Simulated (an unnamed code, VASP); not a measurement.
**Two plane-wave programs on B**

```
CELL_PARAMETERS angstrom
2.32530 -1.69600 -0.00154
2.32530 1.69600 -0.00154
-2.22424 0.00000 5.25738
ATOMIC_POSITIONS crystal
B 0.08040 0.64153 0.03754
B 0.64153 0.08040 0.53754
B 0.22191 0.26633 0.72523
B 0.65652 0.63334 0.23724
B 0.63334 0.65652 0.73724
B 0.26633 0.22191 0.22523
```

Change from the starting cell: the structure that the rattled cell fell into.

Alike in both runs: functional PBE; k mesh 14 × 14 × 8; occupations gaussian, width 0.1 eV; no spin polarisation.

The unnamed code relaxed the structure, and its values are those at the end. VASP's run is a single point on that final structure, the one shown.

```csv
,VASP,unnamed code
version,VASP 6.6.1,unnamed code
potentials or method,"VASP PAW PBE potentials, release 64 (B)","scalar-relativistic, plane waves, PAW"
plane-wave cutoff (eV),520,420
valence electrons in the cell,18,18
```

```csv
,VASP,unnamed code,unnamed code less VASP
gap on the k mesh at the Fermi level (eV),none,none,-
pressure (GPa),0.0,0.0,-0.04
rms of the force components (eV/Å),0.007,0.003,-0.0033
```

A gap of «none» marks a metal or a gap that the smearing closes.

How long it took:

|  | unnamed code | VASP |
| --- | --- | --- |
| wall time | 261 s | not given |
| run on | 1 thread | 1 core |
| processor | Arm Neoverse N1 | Intel Xeon 8259CL |
| launch command | `dft run input.yaml --threads 1 --pin off --max-ram 2560MiB --backend cpu --events-out ev --progress --plain --runs-dir out` | `mpirun -np 1 vasp_std > vasp.out` |

Each run was timed once on a host shared with other jobs, which can slow it. The unnamed code's time covers its whole relaxation, of 5 steps. The unnamed code was a development build. These times show the scale of the cost.
